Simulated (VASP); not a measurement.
# Sc2GaN3 (P-3m1) in VASP: further runs

Sc2GaN3 is run at these levels: PBE; tasks: single point, relaxation of cell and atoms.

Everything below comes from runs of VASP 6.6.1. Logs are shortened: lines on timing, memory, paths and dates and some standing lists are left out, and cuts for length are marked.

**1. The cell of the first run**

Symmetry: P-3m1, No. 164, trigonal system. Conventional cell: a = 3.168 Å, b = 3.168 Å, c = 7.538 Å, α = 90.00°, β = 90.00°, γ = 120.00°. Within 2.9 Å of Sc (site symmetry 3m) lie 6 N at 2.22 to 2.25 Å. Ga (site symmetry -3m) has 6 N at 2.19 Å within 2.9 Å. N (site symmetry 3m) has 3 Ga at 2.19 Å and 3 Sc at 2.22 Å within 2.9 Å. Within 3.0 Å of N (site symmetry -3m) lie 6 Sc at 2.25 Å.

The cell was built from a structure type or drawn by symmetry, and may not be a known phase.

**2. Single point, PBE**

Input file INCAR:

```
ALGO = Normal
EDIFF = 1E-6
ENCUT = 600
GGA = PE
GGA_COMPAT = False
ISIF = 2
ISMEAR = 0
LASPH = True
LCHARG = False
LREAL = False
LWAVE = False
NBANDS = 34
NELM = 120
PREC = Accurate
SIGMA = 0.15
```

Input file KPOINTS:

```
k-points
0
Gamma
  3 3 2
```

Input file POSCAR:

```
Sc2GaN3
1.0
    3.1681053261      0.0000000000      0.0000000000
   -1.5840526631      2.7436596943      0.0000000000
    0.0000000000      0.0000000000      7.5378996382
Sc Ga N
2 1 3
Direct
    0.3333333333      0.6666666667      0.3265137505
    0.6666666667      0.3333333333      0.6734862495
    0.0000000000      0.0000000000      0.0000000000
    0.3333333333      0.6666666667      0.8402727598
    0.6666666667      0.3333333333      0.1597272402
    0.0000000000      0.0000000000      0.5000000000
```

Potentials or basis: VASP PAW PBE potentials, release 64 (Sc_sv, Ga_d, N).

Run with:

```console
$ cat potpaw_PBE.64/Sc_sv/POTCAR potpaw_PBE.64/Ga_d/POTCAR potpaw_PBE.64/N/POTCAR > POTCAR
$ mpirun -np 1 vasp_std > vasp.out
```

OUTCAR:

```text
EDIFF = 1E-6
   ENCUT = 600
   GGA = PE
   ISIF = 2
   ISMEAR = 0
   LASPH = True
   LREAL = False
   NELM = 120
   PREC = Accurate

 ion  position               nearest neighbor table
   1  0.333  0.667  0.327-   5 2.22   5 2.22   5 2.22   6 2.25   6 2.25   6 2.25   3 3.07   3 3.07
                             3 3.07   2 3.19   2 3.19   2 3.19
   2  0.667  0.333  0.673-   4 2.22   4 2.22   4 2.22   6 2.25   6 2.25   6 2.25   3 3.07   3 3.07
                             3 3.07   1 3.19   1 3.19   1 3.19
   3  0.000  0.000  0.000-   4 2.19   5 2.19   5 2.19   4 2.19   5 2.19   4 2.19   1 3.07   2 3.07
                             1 3.07   2 3.07   2 3.07   1 3.07
   4  0.333  0.667  0.840-   3 2.19   3 2.19   3 2.19   2 2.22   2 2.22   2 2.22
   5  0.667  0.333  0.160-   3 2.19   3 2.19   3 2.19   1 2.22   1 2.22   1 2.22
   6  0.000  0.000  0.500-   1 2.25   2 2.25   2 2.25   1 2.25   2 2.25   1 2.25

  LATTYP: Found a hexagonal cell.
 ALAT       =     3.1681053261
 C/A-ratio  =     2.3793084075

  Lattice vectors:

 A1 = (   3.1681053261,   0.0000000000,   0.0000000000)
 A2 = (  -1.5840526631,   2.7436596943,   0.0000000000)
 A3 = (   0.0000000000,   0.0000000000,   7.5378996382)

Analysis of symmetry for initial positions (statically):
=====================================================================
 Subroutine PRICEL returns:
 Original cell was already a primitive cell.

 Routine SETGRP: Setting up the symmetry group for a
 hexagonal supercell.

 Subroutine GETGRP returns: Found 12 space group operations
 (whereof 12 operations were pure point group operations)
 out of a pool of 24 trial point group operations.

The static configuration has the point symmetry D_3d.

Analysis of symmetry for dynamics (positions and initial velocities):
=====================================================================
 Subroutine PRICEL returns:
 Original cell was already a primitive cell.

 Routine SETGRP: Setting up the symmetry group for a
 hexagonal supercell.

 Subroutine GETGRP returns: Found 12 space group operations
 (whereof 12 operations were pure point group operations)
 out of a pool of 24 trial point group operations.

The dynamic configuration has the point symmetry D_3d.

 Subroutine INISYM returns: Found 12 space group operations
 (whereof 12 operations are pure point group operations),
 and found     1 'primitive' translations

----------------------------------------------------------------------------------------

                                     Primitive cell

  volume of cell :      65.5210

  direct lattice vectors                    reciprocal lattice vectors
     3.168105326  0.000000000  0.000000000     0.315646071  0.182238344  0.000000000
    -1.584052663  2.743659694  0.000000000     0.000000000  0.364476689  0.000000000
     0.000000000  0.000000000  7.537899638     0.000000000  0.000000000  0.132662950

  length of vectors
     3.168105326  3.168105326  7.537899638     0.364476689  0.364476689  0.132662950

  position of ions in fractional coordinates (direct lattice)
     0.333333333  0.666666667  0.326513750
     0.666666667  0.333333333  0.673486250
     0.000000000  0.000000000  0.000000000
     0.333333333  0.666666667  0.840272760
     0.666666667  0.333333333  0.159727240
     0.000000000  0.000000000  0.500000000

  ion indices of the primitive-cell ions
   primitive index   ion index
                 1           1
                 2           2
                 3           3
                 4           4
                 5           5
                 6           6

----------------------------------------------------------------------------------------

 KPOINTS: k-points

Automatic generation of k-mesh.
 Grid dimensions read from file:
 generate k-points for:    3    3    2

 Generating k-lattice:

  Cartesian coordinates                     Fractional coordinates (reciprocal lattice)
     0.105215357  0.060746115  0.000000000     0.333333333  0.000000000  0.000000000
     0.000000000  0.121492230  0.000000000     0.000000000  0.333333333  0.000000000
     0.000000000  0.000000000  0.066331475     0.000000000  0.000000000  0.500000000

  Length of vectors
     0.121492230  0.121492230  0.066331475

  Shift w.r.t. Gamma in fractional coordinates (k-lattice)
     0.000000000  0.000000000  0.000000000

 Subroutine IBZKPT returns following result:
 ===========================================

 Found      6 irreducible k-points:

 Following reciprocal coordinates:
            Coordinates               Weight
  0.000000  0.000000  0.000000      1.000000
  0.333333 -0.000000  0.000000      6.000000
  0.333333  0.333333  0.000000      2.000000
  0.000000  0.000000  0.500000      1.000000
  0.333333 -0.000000  0.500000      6.000000
  0.333333  0.333333  0.500000      2.000000
   k-points           NKPTS =      6   k-points in BZ     NKDIM =      6   number of bands    NBANDS=     34
   number of dos      NEDOS =    301   number of ions     NIONS =      6
   total plane-waves  NPLWV =  47040
   dimension x,y,z NGX =    28 NGY =   28 NGZ =   60
   dimension x,y,z NGXF=    56 NGYF=   56 NGZF=  120
   ions per type =               2   1   3
   NGX,Y,Z   is equivalent  to a cutoff of  14.69, 14.69, 13.23 a.u.
   NGXF,Y,Z  is equivalent  to a cutoff of  29.39, 29.39, 26.47 a.u.
 SYSTEM =  unknown system
   PREC   = accura    normal or accurate (medium, high low for compatibility)
   ISTART =      0    job   : 0-new  1-cont  2-samecut
   ICHARG =      2    charge: 1-file 2-atom 10-const
   ISPIN  =      1    spin polarized calculation?
   LNONCOLLINEAR =      F non collinear calculations
   LSORBIT =      F    spin-orbit coupling
   LASPH  =      T    aspherical Exc in radial PAW
   ENCUT  =  600.0 eV  44.10 Ry    6.64 a.u.   6.33  6.33 15.06*2*pi/ulx,y,z
   NELM   =    120;   NELMIN=  2; NELMDL= -5     # of ELM steps
   EDIFF  = 0.1E-05   stopping-criterion for ELM
   LREAL  =      F    real-space projection
   EDIFFG = 0.1E-04   stopping-criterion for IOM
   NSW    =      0    number of steps for IOM
   IBRION =     -1    ionic relax: 0-MD 1-quasi-New 2-CG
   NFREE  =      0    steps in history (QN), initial steepest desc. (CG)
   ISIF   =      2    stress and relaxation
   ISYM   =      2    0-nonsym 1-usesym 2-fastsym
   POTIM  = 0.5000    time-step for ionic-motion
   TEBEG  =    0.0;   TEEND  =   0.0 temperature during run
   PSTRESS=    0.0 pullay stress
   NELECT =      50.0000    total number of electrons
   NUPDOWN=      -1.0000    fix difference up-down
   EMIN   =  10.00;   EMAX   =-10.00  energy-range for DOS
   EFERMI =   0.00;   METHOD = LEGACY
   ISMEAR =     0;   SIGMA  =   0.15  broadening in eV -4-tet -1-fermi 0-gaus
   EFERMI_NEDOS =   21; number of points for ismear=-14 and -15
   IALGO  =     38    algorithm
   IMIX   =      4    mixing-type and parameters
     AMIX     =   0.40;   BMIX     =  1.00
     AMIX_MAG =   1.60;   BMIX_MAG =  1.00
  volume/ion in A,a.u.               =      10.92        73.69
  Fermi-wavevector in a.u.,A,eV,Ry     =   1.496022  2.827072 30.450968  2.238083
  Thomas-Fermi vector in A             =   2.608092
   LORBIT       =      0    0 simple, 1 ext, 2 COOP (PROOUT), +10 PAW based schemes
   GGA     = PE    functional components
   LHFCALC =     F    Hartree Fock is set to
   AEXX    =    0.0000 exact exchange contribution
   IVDW    =     0    specifies the selected vdW correction
   LEPSILON=     F    determine dielectric tensor
   LRPA    =     F    only Hartree local field effects (RPA)
 non-spin polarized calculation
 Gauss-broadening in eV      SIGMA  =   0.15
  energy-cutoff  :      600.00
  volume of cell :       65.52
 maximum number of plane-waves:      2215
 NGX is ok and might be reduce to    28
   NGX = 13   NGY = 13   NGZ = 31

 number of electron      50.0000005 magnetization

 Free energy of the ion-electron system (eV)
  ---------------------------------------------------
  ext. energy  EPLUGINS =         0.00000000
  ---------------------------------------------------
  free energy    TOTEN  =       -47.66791596 eV

  energy without entropy =      -47.66791596  energy(sigma->0) =      -47.66791596

 E-fermi :   6.8891     XC(G=0): -12.1652

 val. band max:        6.2095469660   @ k =   0.0000   0.0000   0.0000
 cond. band min:       7.6926453125   @ k =   0.3333  -0.0000   0.5000
 fundamental gap:      1.4830983465
 Fermi energy:         6.8891149322

 k-point     1 :       0.0000    0.0000    0.0000
  band No.  band energies     occupation
      1     -42.1334      2.00000
      2     -42.0880      2.00000
      3     -21.0782      2.00000
      4     -20.7443      2.00000
      5     -20.5447      2.00000
      6     -20.5447      2.00000
[... 26 lines left out ...]
     33      11.1348      0.00000
     34      11.1354      0.00000

 k-point     2 :       0.3333   -0.0000    0.0000
  band No.  band energies     occupation
      1     -42.0740      2.00000
      2     -42.0482      2.00000
      3     -21.0056      2.00000
      4     -20.9402      2.00000
      5     -20.8430      2.00000
      6     -20.6885      2.00000
[... 26 lines left out ...]
     33      11.4573      0.00000
     34      12.3474      0.00000

 k-point     3 :       0.3333    0.3333    0.0000
  band No.  band energies     occupation
      1     -42.0362      2.00000
      2     -42.0362      2.00000
      3     -20.9514      2.00000
      4     -20.9333      2.00000
      5     -20.9333      2.00000
      6     -20.8180      2.00000
[... 26 lines left out ...]
     33      12.7864      0.00000
     34      12.7899      0.00000

 k-point     4 :       0.0000    0.0000    0.5000
  band No.  band energies     occupation
      1     -42.1333      2.00000
      2     -42.0881      2.00000
      3     -21.0716      2.00000
      4     -20.7517      2.00000
      5     -20.5446      2.00000
      6     -20.5446      2.00000
[... 26 lines left out ...]
     33      10.8526      0.00000
     34      11.0577      0.00000

 k-point     5 :       0.3333   -0.0000    0.5000
  band No.  band energies     occupation
      1     -42.0740      2.00000
      2     -42.0483      2.00000
      3     -21.0062      2.00000
      4     -20.9414      2.00000
      5     -20.8399      2.00000
      6     -20.6899      2.00000
[... 26 lines left out ...]
     33      11.5233      0.00000
     34      12.6804      0.00000

 k-point     6 :       0.3333    0.3333    0.5000
  band No.  band energies     occupation
      1     -42.0362      2.00000
      2     -42.0362      2.00000
      3     -20.9507      2.00000
      4     -20.9340      2.00000
      5     -20.9340      2.00000
      6     -20.8188      2.00000
[... 26 lines left out ...]
     33      12.1339      0.00000
     34      12.5697      0.00000

------------------------ aborting loop because EDIFF is reached ----------------------------------------

  FORCE on cell =-STRESS in cart. coord.  units (eV):
  Direction    XX          YY          ZZ          XY          YZ          ZX
  --------------------------------------------------------------------------------------
  -------------------------------------------------------------------------------------
  Total        0.3498406      0.3498406      0.3369393     -0.0000000      0.0000000     -0.0000000
  in kB        8.5546165      8.5546165      8.2391427     -0.0000000      0.0000000     -0.0000000
  external PRESSURE =       8.4494586 kB  Pullay stress =       0.0000000 kB

 VOLUME and BASIS-vectors are now :
 -----------------------------------------------------------------------------
  energy-cutoff  :      600.00
  volume of cell :       65.52
      direct lattice vectors                 reciprocal lattice vectors
     3.168105326  0.000000000  0.000000000     0.315646071  0.182238344  0.000000000
    -1.584052663  2.743659694  0.000000000     0.000000000  0.364476689  0.000000000
     0.000000000  0.000000000  7.537899638     0.000000000  0.000000000  0.132662950

 POSITION                                       TOTAL-FORCE (eV/Angst)
 -----------------------------------------------------------------------------------
     -0.00000      1.82911      2.46123        -0.000000      0.000000      0.006955
      1.58405      0.91455      5.07667         0.000000     -0.000000     -0.006955
      0.00000      0.00000      0.00000         0.000000      0.000000      0.000000
     -0.00000      1.82911      6.33389        -0.000000      0.000000      0.030166
      1.58405      0.91455      1.20401        -0.000000      0.000000     -0.030166
      0.00000      0.00000      3.76895         0.000000      0.000000      0.000000
 -----------------------------------------------------------------------------------
    total drift:                                0.000000      0.000000      0.000000

  FREE ENERGIE OF THE ION-ELECTRON SYSTEM (eV)
  ---------------------------------------------------
  free  energy   TOTEN  =       -47.6679159624 eV

  energy  without entropy=      -47.6679159624  energy(sigma->0) =      -47.66791596
```

Wall time 13 s (1 thread of Intel Xeon 6975P-C (Granite Rapids), shared host); peak memory 0.2 GiB.

Results:

```
Free energy            : -47.6679 eV
Pressure               : 0.8 GPa
Largest force          : 0.030 eV/Å
Band gap on the k mesh : 1.48 eV (least direct gap 2.45 eV)
```

Forces on the atoms (eV/Å):
```
Sc   0.000  0.000  0.007
Sc   0.000  0.000 -0.007
Ga   0.000  0.000  0.000
N    0.000  0.000  0.030
N    0.000  0.000 -0.030
N    0.000  0.000  0.000
```

Levels at points of the mesh, in eV from the valence-band top:
| k point | band 23 | band 24 | band 25 | band 26 | band 27 | band 28 |
| --- | --- | --- | --- | --- | --- | --- |
| (0.00, 0.00, 0.00) | -0.25 | -0.25 | 0.00 | 2.45 | 2.88 | 2.88 |
| (0.00, 0.00, 0.50) | -1.54 | -0.17 | -0.17 | 2.86 | 2.91 | 2.91 |

Caveat: the k points lie up to 0.76 Å⁻¹ apart; an odd mesh through Γ misses points on the zone boundary, where band edges can lie.

[end of part 1 of 3]
